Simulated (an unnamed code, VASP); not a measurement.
# Y: VASP beside the unnamed code

Contents of INCAR:

```
SYSTEM = Y
PREC = Accurate ; ENCUT = 520
EDIFF = 1E-6 ; ISMEAR = -1
SIGMA = 0.1 ; LREAL = .FALSE.
LASPH = .TRUE. ; NELM = 60
ALGO = Normal ; ISIF = 2
LWAVE = .FALSE. ; LCHARG = .FALSE.
GGA = B5 ; ALDAX = 1.0
AGGAX = 1.0 ; AGGAC = 1.0
ALDAC = 0.0 ; NBANDS = 18
```

KPOINTS

```
Automatic mesh
0
G
  8 8 8
  0 0 0
```

The input POSCAR:

```
Y
1.0
    0.0000000000      3.6800680270      3.6800680270
    3.6800680270      0.0000000000      3.6800680270
    3.6800680270      3.6800680270      0.0000000000
Y
2
Direct
    0.1250000000      0.1250000000      0.1250000000
    0.8750000000      0.8750000000      0.8750000000
```

Input for the unnamed code:

```yaml
crystal:
  lattice:
    - [0.0, 3.680068027, 3.680068027]
    - [3.680068027, 0.0, 3.680068027]
    - [3.680068027, 3.680068027, 0.0]
  atoms:
    - { symbol: "Y", position: [0.125, 0.125, 0.125] }
    - { symbol: "Y", position: [0.875, 0.875, 0.875] }
hamiltonian:
  xc: blyp
  pseudopotentials:
    kind: paw
    paw:
      "Y": "pseudopotentials/Y.paw"
basis:
  ecutwfc: 420
  fft_grid_basis: typed
kpoints:
  mp_grid: { grid: [8, 8, 8], shift: [0, 0, 0] }
magnetization:
  spin_polarized: false
scf:
  occupations: { method: fermi_dirac, width: 0.1 }
  lower_state_search: "off"
output:
  stress: true
```

Alike in both runs: task single point; functional BLYP; k mesh 8 × 8 × 8; occupations fermi-dirac, width 0.1 eV; no spin polarisation.

|  | VASP | unnamed code |
| --- | --- | --- |
| version | VASP 6.6.1 | unnamed code |
| potentials or method | VASP PAW PBE potentials, release 64 (Y_sv) | plane waves (420 eV) with PAW, scalar-relativistic |
| plane-wave cutoff (eV) | 520 | 420 |
| valence electrons in the cell | 22 | 22 |

|  | VASP | unnamed code | unnamed code less VASP |
| --- | --- | --- | --- |
| pressure (GPa) | 0.4 | 0.5 | +0.05 |

VASP's potentials were made for PBE, not for BLYP.

Cost of the runs:

|  | VASP | unnamed code |
| --- | --- | --- |
| wall time | not given | 1.4 s |
| run on | 1 core | 2 threads |
| processor | Intel Xeon 6975P-C (Granite Rapids) | Arm Neoverse V2 |
| launch command | `mpirun -np 1 vasp_std > vasp.out` | not recorded |

Each time is that of a single run on a host shared with other jobs, which can slow it. A run may also have computed things that aren't shown. The unnamed code was a development build. These times show the scale of the cost.
